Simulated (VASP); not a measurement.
Input of a VASP 6.6.1 run:

File INCAR:

```
SYSTEM = Si3O
ALGO     = Normal         ! electronic algorithm
EDIFF    = 1E-6           ! SCF threshold, eV
ENCUT    = 600            ! plane-wave cutoff, eV
GGA      = PE             ! functional
GGA_COMPAT= .False.      
ISIF     = 2              ! what is computed and relaxed
ISMEAR   = 0              ! smearing method
LASPH    = .True.         ! aspherical terms in the spheres
LCHARG   = .False.        ! write CHGCAR
LREAL    = .False.        ! projectors in reciprocal space
LWAVE    = .False.        ! write WAVECAR
NBANDS   = 28             ! bands
NELM     = 120            ! most SCF steps
PREC     = Accurate       ! precision mode
SIGMA    = 0.1            ! smearing width, eV
```

Contents of KPOINTS:

```
k-points
0
Gamma
  6 6 6
  0 0 0
```

POSCAR

```
Si3O
1.0
    2.7601116173      1.5935511853      3.9169855172
   -2.7601116173      1.5935511853      3.9169855172
    0.0000000000     -3.1871023705      3.9169855172
Si O
6 2
Direct
    0.0204770762      0.4795229238      0.7500000000
    0.7500000000      0.0204770762      0.4795229238
    0.4795229238      0.7500000000      0.0204770762
    0.9795229238      0.5204770762      0.2500000000
    0.2500000000      0.9795229238      0.5204770762
    0.5204770762      0.2500000000      0.9795229238
    0.5000000000      0.5000000000      0.5000000000
    0.0000000000      0.0000000000      0.0000000000
```

Potentials or basis: VASP PAW PBE potentials, release 64 (Si, O).

The run is started by

```console
$ cat potpaw_PBE.64/Si/POTCAR potpaw_PBE.64/O/POTCAR > POTCAR
$ mpirun -np 1 vasp_std > vasp.out
```

Q: What does it give for the pressure?

A: 0.0 GPa.

Q: What does it give for the band gap on the k mesh?

A: Zero (bands 18 and 19 overlap by 1.13 eV).

Forces on the atoms (eV/Å):
```
Si  -0.012  0.000  0.000
Si   0.006 -0.010  0.000
Si   0.006  0.010  0.000
Si   0.012  0.000  0.000
Si  -0.006  0.010  0.000
Si  -0.006 -0.010  0.000
O    0.000  0.000  0.000
O    0.000  0.000  0.000
```

Run time: the PBE single point behind this (8 atoms in its input) took 2.3 min of wall time on one MPI rank of AMD EPYC 9755. The host was shared, so the time is rough.
